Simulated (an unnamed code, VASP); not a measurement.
IrRuC6N6 in VASP and in the unnamed code

Contents of INCAR:

```
SYSTEM = IrRuC6N6
  PREC = Accurate
  ENCUT = 520
  EDIFF = 1E-7
  ISMEAR = 0
  SIGMA = 0.1
  LREAL = .False.
  LASPH = .True.
  NELM = 150
  ALGO = Normal
  ISIF = 2
  LWAVE = .False.
  LCHARG = .False.
  ISPIN = 2
  MAGMOM = 1 -1 0 0 0 0 0 0 0 0 0 0 0 0
  LORBIT = 11
  LMAXMIX = 4
  GGA = PE
  NBANDS = 56
```

Contents of KPOINTS:

```
Automatic mesh
0
Gamma
  4 4 4
  0 0 0
```

The input POSCAR:

```
IrRuC6N6
1.0
    0.0000000000      5.0720000000      5.0720000000
    5.0720000000      0.0000000000      5.0720000000
    5.0720000000      5.0720000000      0.0000000000
Ru Ir C N
1 1 6 6
Direct
    0.5000000000      0.5000000000      0.5000000000
    0.0000000000      0.0000000000      0.0000000000
    0.8110212900      0.1889787100      0.1889787100
    0.1889787100      0.8110212900      0.1889787100
    0.1889787100      0.1889787100      0.8110212900
    0.1889787100      0.8110212900      0.8110212900
    0.8110212900      0.1889787100      0.8110212900
    0.8110212900      0.8110212900      0.1889787100
    0.6956821800      0.3043178200      0.3043178200
    0.3043178200      0.6956821800      0.3043178200
    0.3043178200      0.3043178200      0.6956821800
    0.3043178200      0.6956821800      0.6956821800
    0.6956821800      0.3043178200      0.6956821800
    0.6956821800      0.6956821800      0.3043178200
```

Input for the unnamed code:

```yaml
crystal:
  lattice:
    - [0.0, 5.072, 5.072]
    - [5.072, 0.0, 5.072]
    - [5.072, 5.072, 0.0]
  atoms:
    - { symbol: Ru, position: [0.5, 0.5, 0.5], spin: 1.0 }
    - { symbol: Ir, position: [0.0, 0.0, 0.0], spin: -1.0 }
    - { symbol: C, position: [0.81102129, 0.18897871, 0.18897871] }
    - { symbol: C, position: [0.18897871, 0.81102129, 0.18897871] }
    - { symbol: C, position: [0.18897871, 0.18897871, 0.81102129] }
    - { symbol: C, position: [0.18897871, 0.81102129, 0.81102129] }
    - { symbol: C, position: [0.81102129, 0.18897871, 0.81102129] }
    - { symbol: C, position: [0.81102129, 0.81102129, 0.18897871] }
    - { symbol: "N", position: [0.69568218, 0.30431782, 0.30431782] }
    - { symbol: "N", position: [0.30431782, 0.69568218, 0.30431782] }
    - { symbol: "N", position: [0.30431782, 0.30431782, 0.69568218] }
    - { symbol: "N", position: [0.30431782, 0.69568218, 0.69568218] }
    - { symbol: "N", position: [0.69568218, 0.30431782, 0.69568218] }
    - { symbol: "N", position: [0.69568218, 0.69568218, 0.30431782] }
basis:
  ecutwfc: 420
kpoints:
  mp_grid: { grid: [4, 4, 4] }
hamiltonian:
  xc: pbe
scf:
  occupations: { method: gaussian, width: 0.1 }
  lower_state_search: "off"
output:
  forces: true
  stress: true
  eigenvalues: true
  populations: true
magnetization:
  spin_polarized: true
```

Alike in both runs: task single point; functional PBE; k mesh 4 × 4 × 4; occupations gaussian, width 0.1 eV; collinear spin.

```csv
,VASP,unnamed code
version,VASP 6.6.1,unnamed code
potentials or method,"VASP PAW PBE potentials, release 64 (Ru_pv, Ir, C, N)","scalar-relativistic, plane waves, PAW"
plane-wave cutoff (eV),520,420
valence electrons in the cell,77,87
```

|  | VASP | unnamed code | unnamed code less VASP |
| --- | --- | --- | --- |
| gap on the k mesh at the Fermi level (eV) | none | none | - |
| pressure (GPa) | 6.8 | 6.2 | -0.56 |
| rms of the force components (eV/Å) | 1.046 | 1.154 | +0.1074 |
| net moment per atom (μB) | 0.07 | 0.06 | -0.001 |
| size of the moment on the site where the two differ most (μB) | 0.59 | 0.43 | -0.160 |

Site moments also hang on the region over which each program counts them. Atom by atom the forces differ by 0.158 eV/Å (rms over components). A gap of «none» marks a metal or a gap that the smearing closes. With one functional, cell and mesh, what is left measures potentials, basis and numerics. VASP's potentials hold 77 valence electrons a cell and the unnamed code's 87, so a difference there can come from the potentials and not from the codes. The unnamed code's warnings: seeded moment not kept.

Neither program's run includes spin-orbit coupling. Noted on VASP's run: the standard files for N, O and F lose accuracy on very short bonds.

Run times:

|  | VASP | unnamed code |
| --- | --- | --- |
| wall time | not given | 22 s |
| run on | 1 core | 1 thread |
| processor | Intel Xeon Platinum 8488C (Sapphire Rapids) | Intel Xeon Platinum 8375C (Ice Lake) |
| launch command | `mpirun -np 1 vasp_std > vasp.out` | `dft run input.yaml --threads 1 --pin off --max-ram 2560MiB --backend cpu --events-out ev --progress --plain --runs-dir out` |

Each time is that of a single run on a host shared with other jobs, which can slow it. A time includes anything else that the run computed. The unnamed code was a development build. These times show the scale of the cost.
